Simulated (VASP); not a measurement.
# Cu (Fm-3m) in VASP: single point with PBEsol+D3(BJ)

Aim: the single point of Cu with PBEsol+D3(BJ).

All numbers are computed with VASP 6.6.1; they aren't measurements. Logs are shortened: lines on timing, memory, paths and dates and some standing lists are left out, and cuts for length are marked.

## Step 1: The cell of the first run

Symmetry: Fm-3m, No. 225, cubic system. Conventional cell: a = 3.510 Å, b = 3.510 Å, c = 3.510 Å, α = 90.00°, β = 90.00°, γ = 90.00°. Within 3.3 Å of Cu (site symmetry m-3m) lie 12 Cu at 2.48 Å.

## Step 2: Single point, PBEsol+D3(BJ)

File INCAR:

```
SYSTEM = Cu
PREC = Accurate ; ENCUT = 600
EDIFF = 1E-6 ; ISMEAR = 0
SIGMA = 0.1 ; LREAL = .FALSE.
LASPH = .TRUE. ; NELM = 120
ALGO = Normal ; ISIF = 2
LWAVE = .FALSE. ; LCHARG = .FALSE.
GGA = PS ; IVDW = 12
NBANDS = 12 ; GGA_COMPAT = .FALSE.
```

File KPOINTS:

```
Automatic mesh
0
G
  20 20 20
  0 0 0
```

File POSCAR:

```
Cu
1.0
    0.0000000000      1.7548243709      1.7548243709
    1.7548243709      0.0000000000      1.7548243709
    1.7548243709      1.7548243709      0.0000000000
Cu
1
Direct
    0.0000000000      0.0000000000      0.0000000000
```

Potentials or basis: VASP PAW PBE potentials, release 64 (Cu).

The run is started by

```
$ cat potpaw_PBE.64/Cu/POTCAR > POTCAR
$ mpirun -np 1 vasp_std > vasp.out
```

OUTCAR:

```text
SYSTEM = Cu
   PREC = Accurate
   ENCUT = 600
   EDIFF = 1E-6
   ISMEAR = 0
   LREAL = .FALSE.
   LASPH = .TRUE.
   NELM = 120
   ISIF = 2
   GGA = PS
   IVDW = 12
 IVDW          = 12

 ion  position               nearest neighbor table
   1  0.000  0.000  0.000-

  LATTYP: Found a face centered cubic cell.
 ALAT       =     3.5096487418

  Lattice vectors:

 A1 = (   0.0000000000,   1.7548243709,   1.7548243709)
 A2 = (   1.7548243709,   0.0000000000,   1.7548243709)
 A3 = (   1.7548243709,   1.7548243709,   0.0000000000)

Analysis of symmetry for initial positions (statically):
=====================================================================
 Subroutine PRICEL returns:
 Original cell was already a primitive cell.

 Routine SETGRP: Setting up the symmetry group for a
 face centered cubic supercell.

 Subroutine GETGRP returns: Found 48 space group operations
 (whereof 48 operations were pure point group operations)
 out of a pool of 48 trial point group operations.

The static configuration has the point symmetry O_h .

Analysis of symmetry for dynamics (positions and initial velocities):
=====================================================================
 Subroutine PRICEL returns:
 Original cell was already a primitive cell.

 Routine SETGRP: Setting up the symmetry group for a
 face centered cubic supercell.

 Subroutine GETGRP returns: Found 48 space group operations
 (whereof 48 operations were pure point group operations)
 out of a pool of 48 trial point group operations.

The dynamic configuration has the point symmetry O_h .

 Subroutine INISYM returns: Found 48 space group operations
 (whereof 48 operations are pure point group operations),
 and found     1 'primitive' translations

----------------------------------------------------------------------------------------

                                     Primitive cell

  volume of cell :      10.8076

  direct lattice vectors                    reciprocal lattice vectors
     0.000000000  1.754824371  1.754824371    -0.284928799  0.284928799  0.284928799
     1.754824371  0.000000000  1.754824371     0.284928799 -0.284928799  0.284928799
     1.754824371  1.754824371  0.000000000     0.284928799  0.284928799 -0.284928799

  length of vectors
     2.481696425  2.481696425  2.481696425     0.493511156  0.493511156  0.493511156

  position of ions in fractional coordinates (direct lattice)
     0.000000000  0.000000000  0.000000000

  ion indices of the primitive-cell ions
   primitive index   ion index
                 1           1

----------------------------------------------------------------------------------------

 KPOINTS: Automatic mesh

Automatic generation of k-mesh.
 Grid dimensions read from file:
 generate k-points for:   20   20   20

 Generating k-lattice:

  Cartesian coordinates                     Fractional coordinates (reciprocal lattice)
    -0.014246440  0.014246440  0.014246440     0.050000000  0.000000000  0.000000000
     0.014246440 -0.014246440  0.014246440     0.000000000  0.050000000  0.000000000
     0.014246440  0.014246440 -0.014246440     0.000000000  0.000000000  0.050000000

  Length of vectors
     0.024675558  0.024675558  0.024675558

  Shift w.r.t. Gamma in fractional coordinates (k-lattice)
     0.000000000  0.000000000  0.000000000

 Subroutine IBZKPT returns following result:
 ===========================================

 Found    256 irreducible k-points:

 Following reciprocal coordinates:
            Coordinates               Weight
  0.000000  0.000000  0.000000      1.000000
  0.050000  0.000000  0.000000      8.000000
  0.100000  0.000000  0.000000      8.000000
  0.150000  0.000000  0.000000      8.000000
  0.200000  0.000000  0.000000      8.000000
  0.250000  0.000000  0.000000      8.000000
[... 16 lines left out ...]
 -0.400000  0.050000  0.000000     24.000000
 -0.350000  0.050000  0.000000     24.000000
 [... further k-points ...]
   k-points           NKPTS =    256   k-points in BZ     NKDIM =    256   number of bands    NBANDS=     12
   number of dos      NEDOS =    301   number of ions     NIONS =      1
   total plane-waves  NPLWV =   8000
   dimension x,y,z NGX =    20 NGY =   20 NGZ =   20
   dimension x,y,z NGXF=    40 NGYF=   40 NGZF=   40
   ions per type =               1
   NGX,Y,Z   is equivalent  to a cutoff of  13.40, 13.40, 13.40 a.u.
   NGXF,Y,Z  is equivalent  to a cutoff of  26.80, 26.80, 26.80 a.u.
 SYSTEM =  Cu
   PREC   = accura    normal or accurate (medium, high low for compatibility)
   ISTART =      0    job   : 0-new  1-cont  2-samecut
   ICHARG =      2    charge: 1-file 2-atom 10-const
   ISPIN  =      1    spin polarized calculation?
   LNONCOLLINEAR =      F non collinear calculations
   LSORBIT =      F    spin-orbit coupling
   LASPH  =      T    aspherical Exc in radial PAW
   ENCUT  =  600.0 eV  44.10 Ry    6.64 a.u.   4.96  4.96  4.96*2*pi/ulx,y,z
   NELM   =    120;   NELMIN=  2; NELMDL= -5     # of ELM steps
   EDIFF  = 0.1E-05   stopping-criterion for ELM
   LREAL  =      F    real-space projection
   EDIFFG = 0.1E-04   stopping-criterion for IOM
   NSW    =      0    number of steps for IOM
   IBRION =     -1    ionic relax: 0-MD 1-quasi-New 2-CG
   NFREE  =      0    steps in history (QN), initial steepest desc. (CG)
   ISIF   =      2    stress and relaxation
   ISYM   =      2    0-nonsym 1-usesym 2-fastsym
   POTIM  = 0.5000    time-step for ionic-motion
   TEBEG  =    0.0;   TEEND  =   0.0 temperature during run
   PSTRESS=    0.0 pullay stress
   NELECT =      11.0000    total number of electrons
   NUPDOWN=      -1.0000    fix difference up-down
   EMIN   =  10.00;   EMAX   =-10.00  energy-range for DOS
   EFERMI =   0.00;   METHOD = LEGACY
   ISMEAR =     0;   SIGMA  =   0.10  broadening in eV -4-tet -1-fermi 0-gaus
   EFERMI_NEDOS =   21; number of points for ismear=-14 and -15
   IALGO  =     38    algorithm
   IMIX   =      4    mixing-type and parameters
     AMIX     =   0.40;   BMIX     =  1.00
     AMIX_MAG =   1.60;   BMIX_MAG =  1.00
  volume/ion in A,a.u.               =      10.81        72.93
  Fermi-wavevector in a.u.,A,eV,Ry     =   1.646754  3.111914 36.896263  2.711799
  Thomas-Fermi vector in A             =   2.736329
   LORBIT       =      0    0 simple, 1 ext, 2 COOP (PROOUT), +10 PAW based schemes
   GGA     = PS    functional components
   LHFCALC =     F    Hartree Fock is set to
   AEXX    =    0.0000 exact exchange contribution
   IVDW    =    12    specifies the selected vdW correction
   LEPSILON=     F    determine dielectric tensor
   LRPA    =     F    only Hartree local field effects (RPA)
 non-spin polarized calculation
 Gauss-broadening in eV      SIGMA  =   0.10
  energy-cutoff  :      600.00
  volume of cell :       10.81
 maximum number of plane-waves:       371
   NGX =  9   NGY =  9   NGZ =  9

 number of electron      10.9999994 magnetization

 Free energy of the ion-electron system (eV)
  ---------------------------------------------------
  ext. energy  EPLUGINS =         0.00000000
  ---------------------------------------------------
  free energy    TOTEN  =        -4.29441656 eV

  energy without entropy =       -4.29314783  energy(sigma->0) =       -4.29378220

 E-fermi :   8.5239     XC(G=0): -13.4342

 val. band max:        8.5114550751   @ k =  -0.4500   0.1000   0.0000
 cond. band min:       8.5422833020   @ k =   0.5000   0.2500   0.1000
 fundamental gap:      0.0308282269
 Fermi energy:         8.5239358949

 k-point     1 :       0.0000    0.0000    0.0000
  band No.  band energies     occupation
      1      -1.5393      2.00000
      2       5.2360      2.00000
      3       5.2360      2.00000
      4       5.2360      2.00000
      5       6.1907      2.00000
      6       6.1907      2.00000
      7      31.8368      0.00000
      8      35.1535      0.00000
      9      35.1535      0.00000
     10      35.1535      0.00000
     11      37.7362      0.00000
     12      37.7362      0.00000

 k-point     2 :       0.0500    0.0000    0.0000
  band No.  band energies     occupation
      1      -1.4420      2.00000
      2       5.2131      2.00000
      3       5.2560      2.00000
      4       5.2560      2.00000
      5       6.1824      2.00000
      6       6.1824      2.00000
      7      31.4234      0.00000
      8      33.7877      0.00000
      9      34.8447      0.00000
     10      34.8447      0.00000
     11      38.1727      0.00000
     12      38.1727      0.00000

 k-point     3 :       0.1000    0.0000    0.0000
  band No.  band energies     occupation
      1      -1.1531      2.00000
      2       5.1495      2.00000
      3       5.3095      2.00000
      4       5.3095      2.00000
      5       6.1637      2.00000
      6       6.1637      2.00000
      7      29.5797      0.00000
      8      32.8538      0.00000
      9      34.2445      0.00000
     10      34.2445      0.00000
     11      39.1113      0.00000
     12      39.1113      0.00000
[... 286 lines left out ...]
 k-point    23 :      -0.4000    0.0500    0.0000
  band No.  band energies     occupation
      1       2.8200      2.00000
      2       5.2072      2.00000
      3       5.2616      2.00000
      4       5.9771      2.00000
      5       6.6970      2.00000
      6       7.1635      2.00000
      7      14.4409      0.00000
      8      29.3321      0.00000
      9      31.3489      0.00000
     10      32.3759      0.00000
     11      35.2153      0.00000
     12      36.6769      0.00000

 k-point    24 :      -0.3500    0.0500    0.0000
  band No.  band energies     occupation
      1       2.4643      2.00000
      2       5.2656      2.00000
      3       5.3124      2.00000
      4       5.4072      2.00000
      5       6.5479      2.00000
      6       6.8600      2.00000
      7      16.3509      0.00000
      8      29.3180      0.00000
      9      31.7159      0.00000
     10      33.1660      0.00000
     11      35.2756      0.00000
     12      37.1628      0.00000

 [... further k-points ...]

------------------------ aborting loop because EDIFF is reached ----------------------------------------

 Edisp (eV)   -0.57320

 E8    (eV) :    -0.3740

  FORCE on cell =-STRESS in cart. coord.  units (eV):
  Direction    XX          YY          ZZ          XY          YZ          ZX
  --------------------------------------------------------------------------------------
  -------------------------------------------------------------------------------------
  Total       0.05950     0.05950     0.05950    -0.00000     0.00000    -0.00000
  in kB       8.82003     8.82003     8.82003    -0.00000     0.00000    -0.00000
  external pressure =        8.82 kB  Pullay stress =        0.00 kB

 VOLUME and BASIS-vectors are now :
 -----------------------------------------------------------------------------
  energy-cutoff  :      600.00
  volume of cell :       10.81
      direct lattice vectors                 reciprocal lattice vectors
     0.000000000  1.754824371  1.754824371    -0.284928799  0.284928799  0.284928799
     1.754824371  0.000000000  1.754824371     0.284928799 -0.284928799  0.284928799
     1.754824371  1.754824371  0.000000000     0.284928799  0.284928799 -0.284928799

 POSITION                                       TOTAL-FORCE (eV/Angst)
 -----------------------------------------------------------------------------------
      0.00000      0.00000      0.00000         0.000000      0.000000      0.000000
 -----------------------------------------------------------------------------------
    total drift:                                0.000000      0.000000      0.000000

  FREE ENERGIE OF THE ION-ELECTRON SYSTEM (eV)
  ---------------------------------------------------
  free  energy   TOTEN  =        -4.8676163970 eV

  energy  without entropy=       -4.8663476651  energy(sigma->0) =       -4.86698203
```

Wall time 36 s (1 thread of Intel Xeon (Emerald Rapids), shared host); peak memory 0.16 GiB.

Results:

```yaml
Free_energy: -4.8676 eV
Pressure: 0.9 GPa
Band_gap_on_the_k_mesh: zero (an odd number of electrons rules out a gap without spin polarisation)
Dispersion_energy_per_atom: -0.573 eV
```

Caveat: the PAW data sets were made with another functional, which shifts forces and pressure a little.

The gap in the log of VASP goes by the Fermi energy; the results here count the filled bands.